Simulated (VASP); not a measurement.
# InAs (F-43m) in VASP: single point with LDA

Aim: the single point of InAs with LDA.

Everything below comes from runs of VASP 6.6.1. Logs are shortened: lines on timing, memory, paths and dates and some standing lists are left out, and cuts for length are marked.

**1. The cell of the first run**

It takes space group F-43m (No. 216, cubic). Conventional cell: a = 6.026 Å, b = 6.026 Å, c = 6.026 Å, α = 90.00°, β = 90.00°, γ = 90.00°. Within 3.4 Å of In (site symmetry -43m) lie 4 As at 2.61 Å. Within 3.4 Å of As (site symmetry -43m) lie 4 In at 2.61 Å.

**2. Single point, LDA**

Input file INCAR:

```
PREC = Accurate
ENCUT = 500
EDIFF = 1E-6
ISMEAR = 0
SIGMA = 0.1
LREAL = F
LASPH = T
NELM = 120
ALGO = Normal
ISIF = 2
LWAVE = F
LCHARG = T
LELF = T
LVHAR = T
NBANDS = 16
GGA_COMPAT = F
```

Input file KPOINTS:

```
Automatic mesh
0
Gamma
  12 12 12
```

Input file POSCAR:

```
InAs
1.0
    0.0000000000      3.0130177026      3.0130177026
    3.0130177026      0.0000000000      3.0130177026
    3.0130177026      3.0130177026      0.0000000000
In As
1 1
Direct
    0.0000000000      0.0000000000      0.0000000000
    0.2500000000      0.2500000000      0.2500000000
```

Potentials or basis: VASP PAW LDA potentials, release 64 (In_d, As).

Started as:

```console
> cat potpaw_LDA.64/In_d/POTCAR potpaw_LDA.64/As/POTCAR > POTCAR
> mpirun -np 1 vasp_std > vasp.out
```

OUTCAR:

```text
PREC = Accurate
   ENCUT = 500
   EDIFF = 1E-6
   ISMEAR = 0
   LREAL = F
   LASPH = T
   NELM = 120
   ISIF = 2

 ion  position               nearest neighbor table
   1  0.000  0.000  0.000-   2 2.61   2 2.61   2 2.61   2 2.61
   2  0.250  0.250  0.250-   1 2.61   1 2.61   1 2.61   1 2.61

  LATTYP: Found a face centered cubic cell.
 ALAT       =     6.0260354052

  Lattice vectors:

 A1 = (   0.0000000000,   3.0130177026,   3.0130177026)
 A2 = (   3.0130177026,   0.0000000000,   3.0130177026)
 A3 = (   3.0130177026,   3.0130177026,   0.0000000000)

Analysis of symmetry for initial positions (statically):
=====================================================================
 Subroutine PRICEL returns:
 Original cell was already a primitive cell.

 Routine SETGRP: Setting up the symmetry group for a
 face centered cubic supercell.

 Subroutine GETGRP returns: Found 24 space group operations
 (whereof 24 operations were pure point group operations)
 out of a pool of 48 trial point group operations.

The static configuration has the point symmetry T_d .

Analysis of symmetry for dynamics (positions and initial velocities):
=====================================================================
 Subroutine PRICEL returns:
 Original cell was already a primitive cell.

 Routine SETGRP: Setting up the symmetry group for a
 face centered cubic supercell.

 Subroutine GETGRP returns: Found 24 space group operations
 (whereof 24 operations were pure point group operations)
 out of a pool of 48 trial point group operations.

The dynamic configuration has the point symmetry T_d .

 Subroutine INISYM returns: Found 24 space group operations
 (whereof 24 operations are pure point group operations),
 and found     1 'primitive' translations

----------------------------------------------------------------------------------------

                                     Primitive cell

  volume of cell :      54.7060

  direct lattice vectors                    reciprocal lattice vectors
     0.000000000  3.013017703  3.013017703    -0.165946586  0.165946586  0.165946586
     3.013017703  0.000000000  3.013017703     0.165946586 -0.165946586  0.165946586
     3.013017703  3.013017703  0.000000000     0.165946586  0.165946586 -0.165946586

  length of vectors
     4.261050499  4.261050499  4.261050499     0.287427918  0.287427918  0.287427918

  position of ions in fractional coordinates (direct lattice)
     0.000000000  0.000000000  0.000000000
     0.250000000  0.250000000  0.250000000

  ion indices of the primitive-cell ions
   primitive index   ion index
                 1           1
                 2           2

----------------------------------------------------------------------------------------

 KPOINTS: Automatic mesh

Automatic generation of k-mesh.
 Grid dimensions read from file:
 generate k-points for:   12   12   12

 Generating k-lattice:

  Cartesian coordinates                     Fractional coordinates (reciprocal lattice)
    -0.013828882  0.013828882  0.013828882     0.083333333  0.000000000  0.000000000
     0.013828882 -0.013828882  0.013828882     0.000000000  0.083333333  0.000000000
     0.013828882  0.013828882 -0.013828882     0.000000000  0.000000000  0.083333333

  Length of vectors
     0.023952326  0.023952326  0.023952326

  Shift w.r.t. Gamma in fractional coordinates (k-lattice)
     0.000000000  0.000000000  0.000000000

 Subroutine IBZKPT returns following result:
 ===========================================

 Found     72 irreducible k-points:

 Following reciprocal coordinates:
            Coordinates               Weight
  0.000000  0.000000  0.000000      1.000000
  0.083333  0.000000  0.000000      8.000000
  0.166667  0.000000  0.000000      8.000000
  0.250000  0.000000  0.000000      8.000000
  0.333333  0.000000  0.000000      8.000000
  0.416667  0.000000  0.000000      8.000000
[... 16 lines left out ...]
  0.500000  0.166667  0.000000     24.000000
 -0.416667  0.166667  0.000000     24.000000
 [... further k-points ...]
   k-points           NKPTS =     72   k-points in BZ     NKDIM =     72   number of bands    NBANDS=     16
   number of dos      NEDOS =    301   number of ions     NIONS =      2
   total plane-waves  NPLWV =  32768
   dimension x,y,z NGX =    32 NGY =   32 NGZ =   32
   dimension x,y,z NGXF=    64 NGYF=   64 NGZF=   64
   ions per type =               1   1
   NGX,Y,Z   is equivalent  to a cutoff of  12.48, 12.48, 12.48 a.u.
   NGXF,Y,Z  is equivalent  to a cutoff of  24.97, 24.97, 24.97 a.u.
 SYSTEM =  unknown system
   PREC   = accura    normal or accurate (medium, high low for compatibility)
   ISTART =      0    job   : 0-new  1-cont  2-samecut
   ICHARG =      2    charge: 1-file 2-atom 10-const
   ISPIN  =      1    spin polarized calculation?
   LNONCOLLINEAR =      F non collinear calculations
   LSORBIT =      F    spin-orbit coupling
   LASPH  =      T    aspherical Exc in radial PAW
   ENCUT  =  500.0 eV  36.75 Ry    6.06 a.u.   7.77  7.77  7.77*2*pi/ulx,y,z
   NELM   =    120;   NELMIN=  2; NELMDL= -5     # of ELM steps
   EDIFF  = 0.1E-05   stopping-criterion for ELM
   LREAL  =      F    real-space projection
   EDIFFG = 0.1E-04   stopping-criterion for IOM
   NSW    =      0    number of steps for IOM
   IBRION =     -1    ionic relax: 0-MD 1-quasi-New 2-CG
   NFREE  =      0    steps in history (QN), initial steepest desc. (CG)
   ISIF   =      2    stress and relaxation
   ISYM   =      2    0-nonsym 1-usesym 2-fastsym
   POTIM  = 0.5000    time-step for ionic-motion
   TEBEG  =    0.0;   TEEND  =   0.0 temperature during run
   PSTRESS=    0.0 pullay stress
   NELECT =      18.0000    total number of electrons
   NUPDOWN=      -1.0000    fix difference up-down
   EMIN   =  10.00;   EMAX   =-10.00  energy-range for DOS
   EFERMI =   0.00;   METHOD = LEGACY
   ISMEAR =     0;   SIGMA  =   0.10  broadening in eV -4-tet -1-fermi 0-gaus
   EFERMI_NEDOS =   21; number of points for ismear=-14 and -15
   IALGO  =     38    algorithm
   IMIX   =      4    mixing-type and parameters
     AMIX     =   0.40;   BMIX     =  1.00
     AMIX_MAG =   1.60;   BMIX_MAG =  1.00
  volume/ion in A,a.u.               =      27.35       184.59
  Fermi-wavevector in a.u.,A,eV,Ry     =   1.130197  2.135762 17.379324  1.277344
  Thomas-Fermi vector in A             =   2.266892
   LORBIT       =      0    0 simple, 1 ext, 2 COOP (PROOUT), +10 PAW based schemes
   GGA     = CA    functional components
   LHFCALC =     F    Hartree Fock is set to
   AEXX    =    0.0000 exact exchange contribution
   IVDW    =     0    specifies the selected vdW correction
   LEPSILON=     F    determine dielectric tensor
   LRPA    =     F    only Hartree local field effects (RPA)
 non-spin polarized calculation
 Gauss-broadening in eV      SIGMA  =   0.10
  energy-cutoff  :      500.00
  volume of cell :       54.71
 maximum number of plane-waves:      1411
   NGX = 15   NGY = 15   NGZ = 15

 number of electron      17.9999992 magnetization

 Free energy of the ion-electron system (eV)
  ---------------------------------------------------
  ext. energy  EPLUGINS =         0.00000000
  ---------------------------------------------------
  free energy    TOTEN  =        -9.02984274 eV

  energy without entropy =       -9.02969363  energy(sigma->0) =       -9.02976818

 E-fermi :   4.5021     XC(G=0):  -9.4570

 val. band max:        4.4445763939   @ k =   0.0000   0.0000   0.0000
 cond. band min:       5.1877308389   @ k =   0.0833   0.0000   0.0000
 fundamental gap:      0.7431544450
 Fermi energy:         4.5021367710

 k-point     1 :       0.0000    0.0000    0.0000
  band No.  band energies     occupation
      1      -9.9339      2.00000
      2      -9.9339      2.00000
      3      -9.9339      2.00000
      4      -9.8009      2.00000
      5      -9.8009      2.00000
      6      -7.5377      2.00000
[... 8 lines left out ...]
     15      14.1900      0.00000
     16      14.1900      0.00000

 k-point     2 :       0.0833    0.0000    0.0000
  band No.  band energies     occupation
      1      -9.9441      2.00000
      2      -9.9310      2.00000
      3      -9.9310      2.00000
      4      -9.8010      2.00000
      5      -9.8010      2.00000
      6      -7.4631      2.00000
[... 8 lines left out ...]
     15      13.5491      0.00000
     16      13.5491      0.00000

 k-point     3 :       0.1667    0.0000    0.0000
  band No.  band energies     occupation
      1      -9.9709      2.00000
      2      -9.9236      2.00000
      3      -9.9236      2.00000
      4      -9.8009      2.00000
      5      -9.8009      2.00000
      6      -7.2477      2.00000
[... 8 lines left out ...]
     15      13.0288      0.00000
     16      13.0288      0.00000

 k-point     4 :       0.2500    0.0000    0.0000
  band No.  band energies     occupation
      1     -10.0053      2.00000
      2      -9.9144      2.00000
      3      -9.9144      2.00000
      4      -9.7997      2.00000
      5      -9.7997      2.00000
      6      -6.9177      2.00000
[... 8 lines left out ...]
     15      12.9897      0.00000
     16      12.9897      0.00000
[... 324 lines left out ...]
 k-point    22 :       0.4167    0.1667    0.0000
  band No.  band energies     occupation
      1     -10.0655      2.00000
      2      -9.8947      2.00000
      3      -9.8882      2.00000
      4      -9.8110      2.00000
      5      -9.7887      2.00000
      6      -6.1970      2.00000
[... 8 lines left out ...]
     15      14.4819      0.00000
     16      15.2356      0.00000

 k-point    23 :       0.5000    0.1667    0.0000
  band No.  band energies     occupation
      1     -10.0770      2.00000
      2      -9.8936      2.00000
      3      -9.8862      2.00000
      4      -9.8057      2.00000
      5      -9.7902      2.00000
      6      -5.9151      2.00000
[... 8 lines left out ...]
     15      14.7772      0.00000
     16      15.3026      0.00000

 k-point    24 :      -0.4167    0.1667    0.0000
  band No.  band energies     occupation
      1     -10.0768      2.00000
      2      -9.8941      2.00000
      3      -9.8878      2.00000
      4      -9.8005      2.00000
      5      -9.7946      2.00000
      6      -5.8705      2.00000
[... 8 lines left out ...]
     15      14.1236      0.00000
     16      14.4981      0.00000

 [... further k-points ...]

------------------------ aborting loop because EDIFF is reached ----------------------------------------

  FORCE on cell =-STRESS in cart. coord.  units (eV):
  Direction    XX          YY          ZZ          XY          YZ          ZX
  --------------------------------------------------------------------------------------
  -------------------------------------------------------------------------------------
  Total        0.0492001      0.0492001      0.0492001      0.0000000      0.0000000     -0.0000000
  in kB        1.4409261      1.4409261      1.4409261      0.0000000      0.0000000     -0.0000000
  external PRESSURE =       1.4409261 kB  Pullay stress =       0.0000000 kB

 VOLUME and BASIS-vectors are now :
 -----------------------------------------------------------------------------
  energy-cutoff  :      500.00
  volume of cell :       54.71
      direct lattice vectors                 reciprocal lattice vectors
     0.000000000  3.013017703  3.013017703    -0.165946586  0.165946586  0.165946586
     3.013017703  0.000000000  3.013017703     0.165946586 -0.165946586  0.165946586
     3.013017703  3.013017703  0.000000000     0.165946586  0.165946586 -0.165946586

 POSITION                                       TOTAL-FORCE (eV/Angst)
 -----------------------------------------------------------------------------------
      0.00000      0.00000      0.00000         0.000000      0.000000      0.000000
      1.50651      1.50651      1.50651        -0.000000     -0.000000     -0.000000
 -----------------------------------------------------------------------------------
    total drift:                               -0.000000     -0.000000     -0.000000

  FREE ENERGIE OF THE ION-ELECTRON SYSTEM (eV)
  ---------------------------------------------------
  free  energy   TOTEN  =        -9.0298427420 eV

  energy  without entropy=       -9.0296936255  energy(sigma->0) =       -9.02976818
```

It took 34 s on 1 thread of Intel Xeon 8481C, shared host; peak memory 0.19 GiB.

Results:

* Free energy: -9.0298 eV
* Pressure: 0.1 GPa
* Band gap on the k mesh: zero (filled and empty bands touch)

Levels at points of the mesh, in eV from the Fermi level:
```
           k point  band 7  band 8  band 9  band 10  band 11  band 12
(0.00, 0.00, 0.00)   -0.40   -0.06   -0.06    -0.06     3.77     3.77
(0.50, 0.00, 0.00)   -5.95   -1.07   -1.07     0.77     4.56     4.56
(0.50, 0.50, 0.00)   -6.02   -2.44   -2.44     1.35     1.90     9.01
```

Caveat: semilocal functionals underestimate gaps, and a narrow one can read as zero; spin-orbit coupling is left out, which moves the levels of the heavy elements.

The gap in the log of VASP goes by the Fermi energy; the results here count the filled bands.